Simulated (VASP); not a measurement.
# SrCl2 (Fm-3m) in VASP: single point with PBE

Aim: the single point of SrCl2 with PBE.

Everything below comes from runs of VASP 6.6.1. Logs are shortened: lines on timing, memory, paths and dates and some standing lists are left out, and cuts for length are marked.

## Step 1: The cell of the first run

Symmetry: Fm-3m, No. 225, cubic system. The conventional cell has a = 6.971 Å, b = 6.971 Å, c = 6.971 Å, α = 90.00°, β = 90.00°, γ = 90.00°. Within 4.0 Å of Sr (site symmetry m-3m) lie 8 Cl at 3.02 Å. Within 4.0 Å of Cl (site symmetry -43m) lie 4 Sr at 3.02 Å and 6 Cl at 3.49 Å.

## Step 2: Single point, PBE

INCAR reads:

```
  PREC = Accurate
  ENCUT = 500
  EDIFF = 1E-6
  ISMEAR = 0
  SIGMA = 0.1
  LREAL = False
  LASPH = True
  NELM = 120
  ALGO = Normal
  ISIF = 2
  LWAVE = False
  LCHARG = False
  GGA = PE
  ISYM = 0
  NBANDS = 19
  GGA_COMPAT = False
```

KPOINTS reads:

```
Automatic mesh
0
Gamma
  4 4 4
  0.5 0.5 0.5
```

POSCAR reads:

```
SrCl2
1.0
    0.0000000000      3.4855000000      3.4855000000
    3.4855000000      0.0000000000      3.4855000000
    3.4855000000      3.4855000000      0.0000000000
Sr Cl
1 2
Direct
    0.0000000000      0.0000000000      0.0000000000
    0.2500000000      0.2500000000      0.2500000000
    0.7500000000      0.7500000000      0.7500000000
```

Potentials or basis: VASP PAW PBE potentials, release 64 (Sr_sv, Cl).

Run with:

```console
$ cat potpaw_PBE.64/Sr_sv/POTCAR potpaw_PBE.64/Cl/POTCAR > POTCAR
$ mpirun -np 1 vasp_std > vasp.out
```

OUTCAR:

```text
PREC = Accurate
   ENCUT = 500
   EDIFF = 1E-6
   ISMEAR = 0
   LREAL = False
   LASPH = True
   NELM = 120
   ISIF = 2
   GGA = PE
   ISYM = 0

 ion  position               nearest neighbor table
   1  0.000  0.000  0.000-   3 3.02   3 3.02   3 3.02   2 3.02   3 3.02   2 3.02   2 3.02   2 3.02

   2  0.250  0.250  0.250-   1 3.02   1 3.02   1 3.02   1 3.02
   3  0.750  0.750  0.750-   1 3.02   1 3.02   1 3.02   1 3.02

IMPORTANT INFORMATION: All symmetrisations will be switched off!
NOSYMM: (Re-)initialisation of all symmetry stuff for point group C_1.

----------------------------------------------------------------------------------------

                                     Primitive cell

  volume of cell :      84.6887

  direct lattice vectors                    reciprocal lattice vectors
     0.000000000  3.485500000  3.485500000    -0.143451442  0.143451442  0.143451442
     3.485500000  0.000000000  3.485500000     0.143451442 -0.143451442  0.143451442
     3.485500000  3.485500000  0.000000000     0.143451442  0.143451442 -0.143451442

  length of vectors
     4.929241372  4.929241372  4.929241372     0.248465185  0.248465185  0.248465185

  position of ions in fractional coordinates (direct lattice)
     0.000000000  0.000000000  0.000000000
     0.250000000  0.250000000  0.250000000
     0.750000000  0.750000000  0.750000000

  ion indices of the primitive-cell ions
   primitive index   ion index
                 1           1
                 2           2
                 3           3

----------------------------------------------------------------------------------------

 KPOINTS: Automatic mesh

Automatic generation of k-mesh.
 Grid dimensions read from file:
 generate k-points for:    4    4    4

 Generating k-lattice:

  Cartesian coordinates                     Fractional coordinates (reciprocal lattice)
    -0.035862860  0.035862860  0.035862860     0.250000000  0.000000000  0.000000000
     0.035862860 -0.035862860  0.035862860     0.000000000  0.250000000  0.000000000
     0.035862860  0.035862860 -0.035862860     0.000000000  0.000000000  0.250000000

  Length of vectors
     0.062116296  0.062116296  0.062116296

  Shift w.r.t. Gamma in fractional coordinates (k-lattice)
     0.500000000  0.500000000  0.500000000

 Subroutine IBZKPT returns following result:
 ===========================================

 Found    128 irreducible k-points:

 Following reciprocal coordinates:
            Coordinates               Weight
  0.125000  0.125000  0.125000      2.000000
  0.125000  0.000000  0.000000      2.000000
  0.000000  0.000000 -0.125000      2.000000
  0.000000  0.125000  0.000000      2.000000
  0.375000  0.125000  0.125000      2.000000
  0.125000  0.375000  0.125000      2.000000
[... 16 lines left out ...]
  0.000000  0.500000 -0.125000      2.000000
  0.500000  0.000000 -0.125000      2.000000
 [... further k-points ...]
   k-points           NKPTS =    128   k-points in BZ     NKDIM =    128   number of bands    NBANDS=     19
   number of dos      NEDOS =    301   number of ions     NIONS =      3
   total plane-waves  NPLWV =  46656
   dimension x,y,z NGX =    36 NGY =   36 NGZ =   36
   dimension x,y,z NGXF=    72 NGYF=   72 NGZF=   72
   ions per type =               1   2
   NGX,Y,Z   is equivalent  to a cutoff of  12.14, 12.14, 12.14 a.u.
   NGXF,Y,Z  is equivalent  to a cutoff of  24.28, 24.28, 24.28 a.u.
 SYSTEM =  unknown system
   PREC   = accura    normal or accurate (medium, high low for compatibility)
   ISTART =      0    job   : 0-new  1-cont  2-samecut
   ICHARG =      2    charge: 1-file 2-atom 10-const
   ISPIN  =      1    spin polarized calculation?
   LNONCOLLINEAR =      F non collinear calculations
   LSORBIT =      F    spin-orbit coupling
   LASPH  =      T    aspherical Exc in radial PAW
   ENCUT  =  500.0 eV  36.75 Ry    6.06 a.u.   8.99  8.99  8.99*2*pi/ulx,y,z
   NELM   =    120;   NELMIN=  2; NELMDL= -5     # of ELM steps
   EDIFF  = 0.1E-05   stopping-criterion for ELM
   LREAL  =      F    real-space projection
   EDIFFG = 0.1E-04   stopping-criterion for IOM
   NSW    =      0    number of steps for IOM
   IBRION =     -1    ionic relax: 0-MD 1-quasi-New 2-CG
   NFREE  =      0    steps in history (QN), initial steepest desc. (CG)
   ISIF   =      2    stress and relaxation
   ISYM   =      0    0-nonsym 1-usesym 2-fastsym
   POTIM  = 0.5000    time-step for ionic-motion
   TEBEG  =    0.0;   TEEND  =   0.0 temperature during run
   PSTRESS=    0.0 pullay stress
   NELECT =      24.0000    total number of electrons
   NUPDOWN=      -1.0000    fix difference up-down
   EMIN   =  10.00;   EMAX   =-10.00  energy-range for DOS
   EFERMI =   0.00;   METHOD = LEGACY
   ISMEAR =     0;   SIGMA  =   0.10  broadening in eV -4-tet -1-fermi 0-gaus
   EFERMI_NEDOS =   21; number of points for ismear=-14 and -15
   IALGO  =     38    algorithm
   IMIX   =      4    mixing-type and parameters
     AMIX     =   0.40;   BMIX     =  1.00
     AMIX_MAG =   1.60;   BMIX_MAG =  1.00
  volume/ion in A,a.u.               =      28.23       190.50
  Fermi-wavevector in a.u.,A,eV,Ry     =   1.075318  2.032056 15.732530  1.156308
  Thomas-Fermi vector in A             =   2.211171
   LORBIT       =      0    0 simple, 1 ext, 2 COOP (PROOUT), +10 PAW based schemes
   GGA     = PE    functional components
   LHFCALC =     F    Hartree Fock is set to
   AEXX    =    0.0000 exact exchange contribution
   IVDW    =     0    specifies the selected vdW correction
   LEPSILON=     F    determine dielectric tensor
   LRPA    =     F    only Hartree local field effects (RPA)
 non-spin polarized calculation
 Gauss-broadening in eV      SIGMA  =   0.10
  energy-cutoff  :      500.00
  volume of cell :       84.69
 maximum number of plane-waves:      2164
   NGX = 17   NGY = 17   NGZ = 17

 number of electron      24.0000003 magnetization

 Free energy of the ion-electron system (eV)
  ---------------------------------------------------
  ext. energy  EPLUGINS =         0.00000000
  ---------------------------------------------------
  free energy    TOTEN  =       -12.78051189 eV

  energy without entropy =      -12.78051189  energy(sigma->0) =      -12.78051189

 E-fermi :   0.5795     XC(G=0):  -8.2935

 val. band max:        0.0372672218   @ k =   0.5000  -0.3750   0.0000
 cond. band min:       5.8579638108   @ k =   0.5000   0.0000   0.3750
 fundamental gap:      5.8206965889
 Fermi energy:         0.5795347952

 k-point     1 :       0.1250    0.1250    0.1250
  band No.  band energies     occupation
      1     -32.7097      2.00000
      2     -14.7571      2.00000
      3     -14.7048      2.00000
      4     -14.7048      2.00000
      5     -13.0525      2.00000
      6     -12.3240      2.00000
[... 11 lines left out ...]
     18       9.0028      0.00000
     19       9.8375      0.00000

 k-point     2 :       0.1250    0.0000    0.0000
  band No.  band energies     occupation
      1     -32.7097      2.00000
      2     -14.7571      2.00000
      3     -14.7048      2.00000
      4     -14.7048      2.00000
      5     -13.0525      2.00000
      6     -12.3240      2.00000
[... 11 lines left out ...]
     18       9.0028      0.00000
     19       9.8371      0.00000

 k-point     3 :       0.0000    0.0000   -0.1250
  band No.  band energies     occupation
      1     -32.7097      2.00000
      2     -14.7571      2.00000
      3     -14.7048      2.00000
      4     -14.7048      2.00000
      5     -13.0525      2.00000
      6     -12.3240      2.00000
[... 11 lines left out ...]
     18       9.0028      0.00000
     19       9.8372      0.00000

 k-point     4 :       0.0000    0.1250    0.0000
  band No.  band energies     occupation
      1     -32.7097      2.00000
      2     -14.7571      2.00000
      3     -14.7048      2.00000
      4     -14.7048      2.00000
      5     -13.0525      2.00000
      6     -12.3240      2.00000
[... 11 lines left out ...]
     18       9.0028      0.00000
     19       9.8372      0.00000

 k-point     5 :       0.3750    0.1250    0.1250
  band No.  band energies     occupation
      1     -32.7078      2.00000
      2     -14.9029      2.00000
      3     -14.7419      2.00000
      4     -14.7113      2.00000
      5     -12.7559      2.00000
      6     -12.4241      2.00000
[... 11 lines left out ...]
     18       8.9447      0.00000
     19       9.8279      0.00000

 k-point     6 :       0.1250    0.3750    0.1250
  band No.  band energies     occupation
      1     -32.7078      2.00000
      2     -14.9029      2.00000
      3     -14.7419      2.00000
      4     -14.7113      2.00000
      5     -12.7559      2.00000
      6     -12.4241      2.00000
[... 11 lines left out ...]
     18       8.9447      0.00000
     19       9.8279      0.00000

 k-point     7 :       0.1250    0.1250    0.3750
  band No.  band energies     occupation
      1     -32.7078      2.00000
      2     -14.9029      2.00000
      3     -14.7419      2.00000
      4     -14.7113      2.00000
      5     -12.7559      2.00000
      6     -12.4241      2.00000
[... 11 lines left out ...]
     18       8.9447      0.00000
     19       9.8279      0.00000

 k-point     8 :       0.1250    0.0000   -0.2500
  band No.  band energies     occupation
      1     -32.7078      2.00000
      2     -14.9029      2.00000
      3     -14.7419      2.00000
      4     -14.7113      2.00000
      5     -12.7559      2.00000
      6     -12.4241      2.00000
[... 256 lines left out ...]
 k-point    20 :       0.1250    0.0000    0.5000
  band No.  band energies     occupation
      1     -32.7068      2.00000
      2     -14.9743      2.00000
      3     -14.7532      2.00000
      4     -14.7195      2.00000
      5     -12.6895      2.00000
      6     -12.3867      2.00000
[... 11 lines left out ...]
     18       8.9620      0.00000
     19       9.0948      0.00000

 k-point    21 :      -0.3750    0.5000    0.5000
  band No.  band energies     occupation
      1     -32.7068      2.00000
      2     -14.9743      2.00000
      3     -14.7532      2.00000
      4     -14.7195      2.00000
      5     -12.6895      2.00000
      6     -12.3867      2.00000
[... 11 lines left out ...]
     18       8.9620      0.00000
     19       9.0948      0.00000

 k-point    22 :       0.1250    0.5000    0.0000
  band No.  band energies     occupation
      1     -32.7068      2.00000
      2     -14.9743      2.00000
      3     -14.7532      2.00000
      4     -14.7195      2.00000
      5     -12.6895      2.00000
      6     -12.3867      2.00000
[... 11 lines left out ...]
     18       8.9620      0.00000
     19       9.0948      0.00000

 k-point    23 :       0.0000    0.5000   -0.1250
  band No.  band energies     occupation
      1     -32.7068      2.00000
      2     -14.9743      2.00000
      3     -14.7532      2.00000
      4     -14.7195      2.00000
      5     -12.6895      2.00000
      6     -12.3867      2.00000
[... 11 lines left out ...]
     18       8.9620      0.00000
     19       9.0948      0.00000

 k-point    24 :       0.5000    0.0000   -0.1250
  band No.  band energies     occupation
      1     -32.7068      2.00000
      2     -14.9743      2.00000
      3     -14.7532      2.00000
      4     -14.7195      2.00000
      5     -12.6895      2.00000
      6     -12.3867      2.00000
[... 11 lines left out ...]
     18       8.9620      0.00000
     19       9.0948      0.00000

 [... further k-points ...]

------------------------ aborting loop because EDIFF is reached ----------------------------------------

  FORCE on cell =-STRESS in cart. coord.  units (eV):
  Direction    XX          YY          ZZ          XY          YZ          ZX
  --------------------------------------------------------------------------------------
  -------------------------------------------------------------------------------------
  Total        0.6095372      0.6095374      0.6095373     -0.0000024     -0.0000063     -0.0000019
  in kB       11.5314937     11.5314971     11.5314944     -0.0000446     -0.0001183     -0.0000355
  external PRESSURE =      11.5314951 kB  Pullay stress =       0.0000000 kB

 VOLUME and BASIS-vectors are now :
 -----------------------------------------------------------------------------
  energy-cutoff  :      500.00
  volume of cell :       84.69
      direct lattice vectors                 reciprocal lattice vectors
     0.000000000  3.485500000  3.485500000    -0.143451442  0.143451442  0.143451442
     3.485500000  0.000000000  3.485500000     0.143451442 -0.143451442  0.143451442
     3.485500000  3.485500000  0.000000000     0.143451442  0.143451442 -0.143451442

 POSITION                                       TOTAL-FORCE (eV/Angst)
 -----------------------------------------------------------------------------------
      0.00000      0.00000      0.00000         0.000001      0.000001     -0.000001
      1.74275      1.74275      1.74275         0.000003     -0.000001     -0.000001
      5.22825      5.22825      5.22825        -0.000004     -0.000000      0.000001
 -----------------------------------------------------------------------------------
    total drift:                               -0.000003     -0.000002      0.000002

  FREE ENERGIE OF THE ION-ELECTRON SYSTEM (eV)
  ---------------------------------------------------
  free  energy   TOTEN  =       -12.7805118919 eV

  energy  without entropy=      -12.7805118919  energy(sigma->0) =      -12.78051189
```

Wall time 4.3 min (1 thread of Intel Xeon 8259CL, shared host); peak memory 0.33 GiB.

Results:

```
Free energy            : -12.7805 eV
Pressure               : 1.2 GPa
Band gap on the k mesh : 5.82 eV
```

Levels at points of the mesh, in eV from the valence-band top:
| k point | band 9 | band 10 | band 11 | band 12 | band 13 | band 14 | band 15 | band 16 |
| --- | --- | --- | --- | --- | --- | --- | --- | --- |
| (0.12, 0.12, 0.12) | -1.89 | -0.39 | -0.29 | -0.29 | 5.83 | 6.35 | 6.35 | 8.40 |

Caveat: a shifted mesh leaves out Γ, where band edges can lie.
